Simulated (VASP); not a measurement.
## AcO: relaxation of shape and atoms at fixed volume with PBEsol

AcO:

```
Ac O
1.0
     4.32702    0.00000    0.00000
     0.00000    4.32702    0.00000
     0.00000    0.00000    6.17960
Ac O
2 2
Direct
  0.50000 0.00000 0.19071
  0.00000 0.50000 0.80929
  0.00000 0.00000 0.00000
  0.50000 0.50000 0.00000
```

| Item | Value |
| --- | --- |
| Program | VASP 6.6.1 |
| Task | relaxation of shape and atoms at fixed volume |
| Functional | PBEsol |
| Potentials or basis | VASP PAW PBE potentials, release 64 (Ac, O) |
| Cutoff | 600 eV |
| k mesh | 8 × 8 × 6 |
| Occupations | gaussian, width 0.05 eV |
| Spin | no spin polarisation |
| Dipole correction | no |
| Further INCAR settings | ALGO = Normal; EDIFF = 1e-06; IBRION = 2; EDIFFG = -0.01; NSW = 60; ISIF = 4 |

```json
{
  "Energy gained by relaxing": "1.8 meV/atom",
  "Ionic steps": "5",
  "Pressure after relaxing": "-0.2 GPa",
  "Band gap on the k mesh": "zero (bands 17 and 18 overlap by 0.89 eV)"
}
```

Step by step:
```
step  energy change (eV)  largest force (eV/Å)  pressure (GPa)  volume (Å³)
   1              0.0000                0.0979           -0.18       115.70
   2             -0.0039                0.0509           -0.22       115.70
   3             -0.0066                0.0197           -0.31       115.70
   4             -0.0069                0.0474           -0.34       115.70
   5             -0.0071                0.0001           -0.22       115.70
```

Final structure:
```
Ac O
1.0
     4.29046    0.00000    0.00000
     0.00000    4.29046    0.00000
     0.00000    0.00000    6.28535
Ac O
2 2
Cartesian
  2.1452 0.0000 1.2098
  4.2905 2.1452 5.0756
  0.0000 0.0000 0.0000
  2.1452 2.1452 0.0000
```

Levels at points of the mesh, in eV from the Fermi level:
```
           k point  band 15  band 16  band 17  band 18  band 19  band 20
(0.00, 0.00, 0.00)    -4.19    -4.19    -2.08     1.53     1.67     2.56
(0.50, 0.00, 0.00)    -4.63    -4.63    -0.44    -0.44     2.45     2.45
(0.50, 0.50, 0.00)    -3.87    -3.87     0.24     0.24     0.50     0.50
(0.00, 0.00, 0.50)    -4.23    -4.23    -1.05     0.17     2.61     2.72
(0.50, 0.00, 0.50)    -4.62    -4.62     0.00     0.00     2.11     2.11
(0.50, 0.50, 0.50)    -3.88    -3.88     0.45     0.45     0.70     0.70
```

Wall time 3.8 min on 1 thread of Intel(R) Xeon(R) 6975P-C (Granite Rapids), on a shared host, peak memory 0.38 GiB.

Caveat: the PAW data sets were made with another functional, which shifts forces and pressure a little; spin-orbit coupling is left out, which moves the levels of the heavy elements.
